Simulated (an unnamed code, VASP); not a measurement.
# One calculation of Zn, two programs

```
Zn
1.0
     2.55579    0.00000    0.00000
     0.00000    2.55579    0.00000
     0.00000    0.00000    2.55579
Zn
1
Direct
  0.00000 0.00000 0.00000
```

Alike in both runs: task single point; functional LDA; k mesh 14 × 14 × 14; occupations fermi-dirac, width 0.1 eV; no spin polarisation.

|  | VASP | unnamed code |
| --- | --- | --- |
| version | VASP 6.6.1 | unnamed code |
| potentials or method | VASP PAW LDA potentials, release 64 (Zn), cutoff 520 eV | plane waves (420 eV) with PAW, scalar-relativistic |
| valence electrons in the cell | 12 | 12 |

```tsv
	VASP	unnamed code	unnamed code less VASP
pressure (GPa)	-2.0	-2.4	-0.39
```

LDA's correlation is that of Perdew and Zunger in VASP and of Perdew and Wang (1992) in the unnamed code.

Cost of the runs:

- unnamed code: 0.85 s of wall time on 2 threads of an Intel Xeon Platinum 8375C (Ice Lake).

Each time is that of a single run on a shared host, so it is rough. A run may also have computed things that aren't shown. The unnamed code was a development build.
